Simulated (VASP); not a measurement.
Write the native input for VASP 6.6.1 that does the following.

| Property | Result |
| --- | --- |
| Task | single point |
| Functional | PBE |
| Dispersion | D3(BJ) |
| Potentials or basis | VASP PAW PBE potentials, release 64 (Cd, Se) |
| Cutoff | 520 eV |
| k mesh | 9 × 9 × 1 |
| Occupations | gaussian, width 0.02 eV |
| Spin | non-collinear spin, zero start, spin-orbit coupling |
| Starting moments | [[0.0, 0.0, 0.0], [0.0, 0.0, 0.0]] μB |
| Dipole correction | yes |
| Further INCAR settings | ALGO = Normal; EDIFF = 1e-06; NBANDS = 30 |

The structure of CdSe lies in POSCAR:

```
CdSe
1.0
    4.4024657553      0.0000000000      0.0000000000
   -2.2012328777      3.8126471834      0.0000000000
    0.0000000000      0.0000000000     28.0000000000
Cd Se
1 1
Direct
    0.3333333333      0.6666666667      0.5061968857
    0.6666666667      0.3333333333      0.4938031143
```

The input as run:

INCAR

```
PREC = Accurate
ENCUT = 520
EDIFF = 1E-6
ISMEAR = 0
SIGMA = 0.02
LREAL = F
LASPH = T
NELM = 150
ALGO = Normal
ISIF = 2
LWAVE = F
LCHARG = F
MAGMOM = 0 0 0 0 0 0
LORBIT = 11
LSORBIT = T
GGA_COMPAT = F
LORBMOM = T
LDIPOL = T
IDIPOL = 3
DIPOL = 0.5 0.5 0.500
GGA = PE
IVDW = 12
NBANDS = 30
```

KPOINTS

```
Automatic mesh
0
Gamma
  9 9 1
```

Potentials or basis: VASP PAW PBE potentials, release 64 (Cd, Se).

Command:

```console
$ cat potpaw_PBE.64/Cd/POTCAR potpaw_PBE.64/Se/POTCAR > POTCAR
$ mpirun -np 1 vasp_ncl > vasp.out
```

Results of the run:

| Quantity | Value |
| --- | --- |
| Largest force | 0.019 eV/Å |
| Net moment | 0.00 μB per cell |
| Valence electrons inside the program's atomic spheres | Cd 10.30; Se 3.84 |
| Dispersion energy per atom | -0.137 eV |

Run time: 32 min on 1 thread of Intel(R) Xeon(R) 6975P-C (Granite Rapids) (shared host), peak memory 1.7 GiB.
